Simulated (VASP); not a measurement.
# AlGa15As15 (a cell with a defect) in VASP: single point with PBE

Aim: the single point of AlGa15As15 (a cell with a defect) with PBE.

Everything below comes from runs of VASP 6.6.1. Logs are shortened: lines on timing, memory, paths and dates and some standing lists are left out, and cuts for length are marked.

## (1) The cell of the first run

The cell holds a defect, 31 atoms: a = 9.812 Å, b = 9.812 Å, c = 9.812 Å, α = 109.47°, β = 109.47°, γ = 109.47°.

## (2) Single point, PBE

File INCAR:

```
  PREC = Accurate
  ENCUT = 400
  EDIFF = 1E-6
  ISMEAR = -1
  SIGMA = 0.01
  LREAL = Auto
  LASPH = T
  NELM = 120
  ALGO = Normal
  ISIF = 2
  LWAVE = F
  LCHARG = T
  GGA = PE
  LELF = T
  LVHAR = T
  NELECT = 270.0
  NBANDS = 158
  GGA_COMPAT = F
```

File KPOINTS:

```
Automatic mesh
0
Gamma
  2 2 2
  0.5 0.5 0.5
```

File POSCAR:

```
AlGa15As15
1.0
   -5.6649742000      5.6649742000     -5.6649742000
    5.6649742000      5.6649742000      5.6649742000
    5.6649742000     -5.6649742000     -5.6649742000
Ga Al As
15 1 15
Direct
    0.0065778800      0.0028722000     -0.0013719300
   -0.0016191900      0.2486710800      0.7495205900
    0.0079409200      0.5002382700      0.5021652800
   -0.0062259600      0.7416107700      0.2451517900
    0.2473930700      0.0074536200      0.6831585800
    0.2525150200      0.4987147100      0.2509796800
    0.2514759400      0.7537154500     -0.0068854900
    0.5173171700      0.0034682000      0.5062792600
    0.4938215000      0.2456346200      0.2411596600
    0.5013632400      0.5011408100      0.0013874100
    0.4975018400      0.7472025700      0.7504120800
    0.7577629800      0.0043153800      0.2527556600
    0.7480726000      0.2483692000      0.0019827800
    0.7493923800      0.5010345600      0.7524376400
    0.7550206700      0.7558695900      0.5043347200
    0.2548364600      0.2308162400      0.5124609500
    0.0191622700      0.0088583700      0.7530867600
    0.0060799500      0.5015253700      0.2540292900
    0.0104357400      0.7588294200      0.0080824700
    0.0099960200      0.2507999700      0.5062700600
    0.2560825700      0.2499670300      0.2654351800
    0.2536386000      0.5030734700      0.0017452900
    0.2578298300      0.7729977900      0.7485796700
    0.5051550200      0.0035860900      0.2538215900
    0.4935622300      0.2431306600     -0.0106615100
    0.4996863200      0.4967532600      0.7509170000
    0.5017539200      0.7500979900      0.5041724800
    0.7552632100      0.0013677100      0.0008198500
    0.7534339300      0.2562556300      0.7578332800
    0.7608817400      0.5074647700      0.5079976500
    0.7549756000      0.7542906600      0.2553503800
```

Potentials or basis: VASP PAW PBE potentials, release 64 (Ga_d, Al, As).

On the command line:

```
> cat potpaw_PBE.64/Ga_d/POTCAR potpaw_PBE.64/Al/POTCAR potpaw_PBE.64/As/POTCAR > POTCAR
> mpirun -np 1 vasp_std > vasp.out
```

OUTCAR:

```text
PREC = Accurate
   ENCUT = 400
   EDIFF = 1E-6
   ISMEAR = -1
   LREAL = Auto
   LASPH = T
   NELM = 120
   ISIF = 2
   GGA = PE
   NELECT = 270.0

 ion  position               nearest neighbor table
   1  0.007  0.003  0.999-  19 2.44  28 2.47  17 2.47  21 2.50
   2  0.998  0.249  0.750-  20 2.43  17 2.44  29 2.46  22 2.49
   3  0.008  0.500  0.502-  18 2.43  30 2.47  20 2.47  23 2.53
   4  0.994  0.742  0.245-  31 2.42  18 2.43  19 2.44
   5  0.247  0.007  0.683-  17 2.55  23 2.61  25 2.65
   6  0.253  0.499  0.251-  18 2.44  22 2.46  27 2.47  21 2.50
   7  0.251  0.754  0.993-  19 2.43  23 2.49  22 2.50  24 2.50
   8  0.517  0.003  0.506-  29 2.43  27 2.43  24 2.44
   9  0.494  0.246  0.241-  21 2.44  24 2.46  25 2.46  30 2.60
  10  0.501  0.501  0.001-  26 2.44  22 2.44  25 2.47  31 2.49
  11  0.498  0.747  0.750-  27 2.44  23 2.44  26 2.47  28 2.49
  12  0.758  0.004  0.253-  31 2.45  28 2.45  20 2.46  24 2.48
  13  0.748  0.248  0.002-  29 2.44  25 2.44  28 2.44  18 2.50
  14  0.749  0.501  0.752-  26 2.43  29 2.43  30 2.46  19 2.53
  15  0.755  0.756  0.504-  31 2.44  27 2.47  30 2.47  17 2.51
  16  0.255  0.231  0.512-  20 2.46  26 2.46  21 2.50
  17  0.019  0.009  0.753-   2 2.44   1 2.47  15 2.51   5 2.55
  18  0.006  0.502  0.254-   4 2.43   3 2.43   6 2.44  13 2.50
  19  0.010  0.759  0.008-   7 2.43   1 2.44   4 2.44  14 2.53
  20  0.010  0.251  0.506-   2 2.43  16 2.46  12 2.46   3 2.47
  21  0.256  0.250  0.265-   9 2.44  16 2.50   6 2.50   1 2.50
  22  0.254  0.503  0.002-  10 2.44   6 2.46   2 2.49   7 2.50
  23  0.258  0.773  0.749-  11 2.44   7 2.49   3 2.53   5 2.61
  24  0.505  0.004  0.254-   8 2.44   9 2.46  12 2.48   7 2.50
  25  0.494  0.243  0.989-  13 2.44   9 2.46  10 2.47   5 2.65
  26  0.500  0.497  0.751-  14 2.43  10 2.44  16 2.46  11 2.47
  27  0.502  0.750  0.504-   8 2.43  11 2.44   6 2.47  15 2.47
  28  0.755  0.001  0.001-  13 2.44  12 2.45   1 2.47  11 2.49
  29  0.753  0.256  0.758-   8 2.43  14 2.43  13 2.44   2 2.46
  30  0.761  0.507  0.508-  14 2.46   3 2.47  15 2.47   9 2.60
  31  0.755  0.754  0.255-   4 2.42  15 2.44  12 2.45  10 2.49

  LATTYP: Found a body centered cubic cell.
 ALAT       =    11.3299484000

  Lattice vectors:

 A1 = (  -5.6649742000,   5.6649742000,  -5.6649742000)
 A2 = (   5.6649742000,   5.6649742000,   5.6649742000)
 A3 = (   5.6649742000,  -5.6649742000,  -5.6649742000)

Analysis of symmetry for initial positions (statically):
=====================================================================
 Subroutine PRICEL returns:
 Original cell was already a primitive cell.

 Routine SETGRP: Setting up the symmetry group for a
 body centered cubic supercell.

 Subroutine GETGRP returns: Found  1 space group operations
[... 160 lines left out ...]
   ISIF   =      2    stress and relaxation
   ISYM   =      2    0-nonsym 1-usesym 2-fastsym
   POTIM  = 0.5000    time-step for ionic-motion
   TEBEG  =    0.0;   TEEND  =   0.0 temperature during run
   PSTRESS=    0.0 pullay stress
   NELECT =     270.0000    total number of electrons
   NUPDOWN=      -1.0000    fix difference up-down
   EMIN   =  10.00;   EMAX   =-10.00  energy-range for DOS
   EFERMI =   0.00;   METHOD = LEGACY
   ISMEAR =    -1;   SIGMA  =   0.01  broadening in eV -4-tet -1-fermi 0-gaus
   EFERMI_NEDOS =   21; number of points for ismear=-14 and -15
   IALGO  =     38    algorithm
   IMIX   =      4    mixing-type and parameters
     AMIX     =   0.40;   BMIX     =  1.00
     AMIX_MAG =   1.60;   BMIX_MAG =  1.00
  volume/ion in A,a.u.               =      23.46       158.30
  Fermi-wavevector in a.u.,A,eV,Ry     =   1.176643  2.223533 18.837122  1.384489
  Thomas-Fermi vector in A             =   2.313004
   LORBIT       =      0    0 simple, 1 ext, 2 COOP (PROOUT), +10 PAW based schemes
   GGA     = PE    functional components
   LHFCALC =     F    Hartree Fock is set to
   AEXX    =    0.0000 exact exchange contribution
   IVDW    =     0    specifies the selected vdW correction
   LEPSILON=     F    determine dielectric tensor
   LRPA    =     F    only Hartree local field effects (RPA)
 non-spin polarized calculation
  energy-cutoff  :      400.00
  volume of cell :      727.20
 maximum number of plane-waves:     13258
   NGX = 31   NGY = 31   NGZ = 31

 number of electron     270.0000012 magnetization

 Free energy of the ion-electron system (eV)
  ---------------------------------------------------
  ext. energy  EPLUGINS =         0.00000000
  ---------------------------------------------------
  free energy    TOTEN  =      -135.46772859 eV

  energy without entropy =     -135.45742251  energy(sigma->0) =     -135.46257555

 E-fermi :   3.0037     XC(G=0):  -9.3301

 val. band max:        3.0008177579   @ k =  -0.2500   0.2500   0.2500
 cond. band min:       3.0124455677   @ k =   0.2500   0.2500   0.2500
 fundamental gap:      0.0116278098
 Fermi energy:         3.0037311970

 k-point     1 :       0.2500    0.2500    0.2500
  band No.  band energies     occupation
      1     -11.4966      2.00000
      2     -11.4838      2.00000
      3     -11.4785      2.00000
      4     -11.4662      2.00000
      5     -11.4551      2.00000
      6     -11.4515      2.00000
[... 589 lines left out ...]
    146       6.2739      0.00000
    147       6.3948      0.00000
 [bands above 147 left out]

------------------------ aborting loop because EDIFF is reached ----------------------------------------

  FORCE on cell =-STRESS in cart. coord.  units (eV):
  Direction    XX          YY          ZZ          XY          YZ          ZX
  --------------------------------------------------------------------------------------
  -------------------------------------------------------------------------------------
  Total      -18.4467015    -19.3465317    -19.0309449     -4.1311201      0.4851916      2.4547131
  in kB      -40.6420402    -42.6245593    -41.9292539     -9.1017438      1.0689813      5.4082595
  external PRESSURE =     -41.7319511 kB  Pullay stress =       0.0000000 kB

 VOLUME and BASIS-vectors are now :
 -----------------------------------------------------------------------------
  energy-cutoff  :      400.00
  volume of cell :      727.20
      direct lattice vectors                 reciprocal lattice vectors
    -5.664974200  5.664974200 -5.664974200     0.000000000  0.088261655 -0.088261655
     5.664974200  5.664974200  5.664974200     0.088261655  0.088261655  0.000000000
     5.664974200 -5.664974200 -5.664974200     0.088261655  0.000000000 -0.088261655

 POSITION                                       TOTAL-FORCE (eV/Angst)
 -----------------------------------------------------------------------------------
      5.63621     -5.60367     -5.67819         0.074612      0.237782     -0.114818
     -0.00107      2.81850     -8.49310        -0.006835      0.021192      0.069409
      5.63361      0.03407     -0.05590         0.199280      0.102273     -0.116997
     -0.03972      8.44213     -2.81728        -0.061846      0.046239      0.056491
      2.51082     -2.42638     -5.22933         0.123631      0.191177     -0.085817
      2.81651      2.83390     -0.02708        -0.045727     -0.044503     -0.075648
[... 23 lines left out ...]
      1.44219      4.30736     -4.31339        -0.219603     -0.243180      0.189579
      1.44267      7.10340     -1.45043         0.134144     -0.011920      0.020204
 -----------------------------------------------------------------------------------
    total drift:                               -0.010647      0.025154     -0.031120

  FREE ENERGIE OF THE ION-ELECTRON SYSTEM (eV)
  ---------------------------------------------------
  free  energy   TOTEN  =      -135.4677285869 eV

  energy  without entropy=     -135.4574225060  energy(sigma->0) =     -135.46257555
```

OSZICAR:

```text
N       E                     dE             d eps       ncg     rms          rms(c)
DAV:   1     0.286411421268E+04    0.28641E+04   -0.95306E+04  1288   0.202E+03
DAV:   2     0.437084346795E+03   -0.24270E+04   -0.23698E+04  1400   0.581E+02
DAV:   3    -0.716978141843E+02   -0.50878E+03   -0.46551E+03  1464   0.195E+02
DAV:   4    -0.134927790553E+03   -0.63230E+02   -0.61899E+02  1632   0.631E+01
DAV:   5    -0.137286002106E+03   -0.23582E+01   -0.23343E+01  1536   0.135E+01    0.113E+01
DAV:   6    -0.135612464722E+03    0.16735E+01   -0.83578E+00  1792   0.165E+01    0.623E+00
DAV:   7    -0.135434820447E+03    0.17764E+00   -0.21582E+00  1456   0.726E+00    0.272E+00
DAV:   8    -0.135454032593E+03   -0.19212E-01   -0.57984E-01  1528   0.581E+00    0.923E-01
DAV:   9    -0.135461440148E+03   -0.74076E-02   -0.90666E-02  1440   0.296E+00    0.290E-01
DAV:  10    -0.135465569746E+03   -0.41296E-02   -0.36522E-02  1568   0.143E+00    0.175E-01
DAV:  11    -0.135466855966E+03   -0.12862E-02   -0.10552E-02  1512   0.999E-01    0.971E-02
DAV:  12    -0.135467397306E+03   -0.54134E-03   -0.31839E-03  1392   0.649E-01    0.515E-02
DAV:  13    -0.135467648173E+03   -0.25087E-03   -0.16979E-03  1488   0.256E-01    0.230E-02
DAV:  14    -0.135467705919E+03   -0.57746E-04   -0.47924E-04  1424   0.178E-01    0.916E-03
DAV:  15    -0.135467719080E+03   -0.13161E-04   -0.15613E-04  1408   0.106E-01    0.487E-03
DAV:  16    -0.135467728030E+03   -0.89507E-05   -0.92946E-05  1920   0.451E-02    0.337E-03
DAV:  17    -0.135467728587E+03   -0.55647E-06   -0.76341E-06  1048   0.138E-02
   1 F= -.13546773E+03 E0= -.13546258E+03  d E =-.103061E-01
```

Wall time 15 min (1 thread of Intel Xeon 8259CL, shared host); peak memory 0.68 GiB.

What came out:

| Quantity | Value |
| --- | --- |
| Free energy | -135.4677 eV |
| Largest force | 0.379 eV/Å |

Forces in eV/Å, atoms in the order of the input:
```
Ga   0.075  0.238 -0.115
Ga  -0.007  0.021  0.069
Ga   0.199  0.102 -0.117
Ga  -0.062  0.046  0.056
Ga   0.124  0.191 -0.086
Ga  -0.046 -0.045 -0.076
Ga   0.036  0.174 -0.079
Ga  -0.109  0.043 -0.013
Ga   0.082  0.276 -0.142
Ga  -0.134  0.043 -0.130
Ga   0.002  0.001 -0.037
Ga  -0.002 -0.018  0.011
Ga   0.100  0.102  0.021
Ga   0.140  0.285 -0.046
Ga   0.071  0.084 -0.129
Al  -0.050 -0.112 -0.093
As  -0.158 -0.176 -0.023
As  -0.010 -0.064 -0.044
As  -0.107 -0.250  0.123
As   0.010 -0.002  0.006
As  -0.075 -0.126  0.162
As   0.085 -0.015  0.024
As  -0.031 -0.150  0.192
As  -0.062 -0.079  0.144
As  -0.043 -0.128  0.173
As   0.046 -0.022 -0.025
As   0.012 -0.007  0.024
As  -0.037 -0.093  0.001
As   0.038 -0.065 -0.060
As  -0.220 -0.243  0.190
As   0.134 -0.012  0.020
```

Caveat: the k points lie up to 0.39 Å⁻¹ apart; the cell carries a net charge on a neutralising background, which shifts energy and pressure; the cell is charged against a uniform background, so pressure and absolute levels hang on convention.
